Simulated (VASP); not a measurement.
Input of a VASP 6.6.1 run:

File INCAR:

```
PREC = Accurate
ENCUT = 520
EDIFF = 1E-6
ISMEAR = -1
SIGMA = 0.01
LREAL = Auto
LASPH = T
NELM = 120
ALGO = Normal
ISIF = 2
LWAVE = F
LCHARG = F
GGA = PE
NBANDS = 240
NELECT = 394.0
GGA_COMPAT = F
```

Contents of KPOINTS:

```
Automatic mesh
0
Gamma
  1 1 1
  0.25 0.25 0.25
```

Contents of POSCAR:

```
Al30GaO48
1.0
    4.8078835200      2.7758328500      8.7484141900
   -4.8078835200      2.7758328500      8.7484141900
    0.0000000000     -5.5516656900      8.7484141900
Ga Al O
1 30 48
Direct
    0.3324428000      0.3327921600      0.3328337200
    0.0741982500      0.0745477600      0.0745879300
    0.1756594500      0.1760115700      0.1760475400
    0.3229898300      0.3267393500      0.8178608200
    0.4241808200      0.4266296500      0.9265221900
    0.0756586500      0.0733192600      0.5735139500
    0.1728224300      0.1745383000      0.6789745200
    0.3263889700      0.8178248100      0.3233787400
    0.4262787500      0.9264829400      0.4245721200
    0.0729661800      0.5734772900      0.0760477300
    0.1741886800      0.6789335300      0.1732133300
    0.3259700900      0.8242025400      0.8232410100
    0.4300938600      0.9239522500      0.9242319900
    0.0945174100      0.5653085600      0.5665787200
    0.1756814100      0.6718761300      0.6781847500
    0.8174719500      0.3233387500      0.3267776700
    0.9261314400      0.4245332100      0.4266665500
    0.5731252500      0.0760105700      0.0733568100
    0.6785838800      0.1731750800      0.1745771800
    0.8228489300      0.3263223900      0.8242413200
    0.9238429300      0.4304440000      0.9239890800
    0.5661886100      0.0948681400      0.5653471200
    0.6777957100      0.1760327800      0.6719135800
    0.8238532100      0.8232015300      0.3263589100
    0.9236003000      0.9241927500      0.4304847500
    0.5649584100      0.5665424000      0.0949039200
    0.6715238200      0.6781454800      0.1760728600
    0.8236531300      0.8240032600      0.8240436300
    0.9255095200      0.9258612300      0.9258991700
    0.5732454800      0.5735968000      0.5736358300
    0.6774558700      0.6778090100      0.6778441100
    0.2221665500      0.0283057900      0.3742340200
    0.4775399900      0.1194807500      0.2760955200
    0.0279545600      0.3741962800      0.2225558700
    0.3738453000      0.2225177600      0.0283444800
    0.1191266700      0.2760564000      0.4779314200
    0.2757051700      0.4778909500      0.1195194000
    0.2201123600      0.0267222600      0.8774544400
    0.4705919200      0.1248318500      0.7808525200
    0.0267551100      0.3753187500      0.7226596100
    0.3677335700      0.2057145000      0.5423233200
    0.1231800500      0.2785562300      0.9734068400
    0.2630553400      0.4784076100      0.6401406700
    0.2053612300      0.5422837000      0.3681239600
    0.4780552700      0.6401030000      0.2634446300
    0.0263715600      0.8774146700      0.2205033700
    0.3749654900      0.7226223900      0.0271449400
    0.1244811500      0.7808143300      0.4709819300
    0.2782049600      0.9733691000      0.1235687600
    0.2203585800      0.5308772100      0.8783259500
    0.4723127800      0.6252205300      0.7780040500
    0.0290685000      0.8743138400      0.7227538300
    0.3753774800      0.7226365000      0.5279020400
    0.1237807700      0.7816453200      0.9709013600
    0.2758939700      0.9663298800      0.6272978600
    0.7222696700      0.0271069100      0.3753567700
    0.9730168700      0.1235303700      0.2785950600
    0.5419341900      0.3680856900      0.2057499100
    0.8770651400      0.2204645500      0.0267607600
    0.6397494000      0.2634072400      0.4784463200
    0.7804643200      0.4709436900      0.1248694400
    0.7223641000      0.0294195800      0.8743519600
    0.9705112600      0.1241331100      0.7816840200
    0.5275117900      0.3757285000      0.7226749500
    0.8779359300      0.2207103700      0.5309142200
    0.6269084200      0.2762437900      0.9663682400
    0.7776142600      0.4726647800      0.6252584200
    0.7222843100      0.5278631700      0.3757675900
    0.9659780500      0.6272594400      0.2762817300
    0.5305254200      0.8782874900      0.2207500700
    0.8739609100      0.7227168100      0.0294572500
    0.6248697500      0.7779662000      0.4727029400
    0.7812944600      0.9708630300      0.1241711400
    0.7203247300      0.5284624900      0.8770702400
    0.9656320200      0.6282276600      0.7829049700
    0.5281104200      0.8770327300      0.7207150600
    0.8766814700      0.7206766100      0.5285000300
    0.6278754500      0.7828670200      0.9660214500
    0.7825161500      0.9659828900      0.6282665100
```

Potentials or basis: VASP PAW PBE potentials, release 64 (Ga_d, Al, O).

Command:

```console
$ cat potpaw_PBE.64/Ga_d/POTCAR potpaw_PBE.64/Al/POTCAR potpaw_PBE.64/O/POTCAR > POTCAR
$ mpirun -np 1 vasp_std > vasp.out
```

(1) Estimate the largest force.

Results:

(1) 0.046 eV/Å.

Caveat: the k points lie up to 0.79 Å⁻¹ apart; the cell carries a net charge on a neutralising background, which shifts energy and pressure.

Run time: the PBE single point behind this (79 atoms in its input) needed 11 min of wall time on one MPI rank of virtual AMD Turin. The host was shared with other jobs.
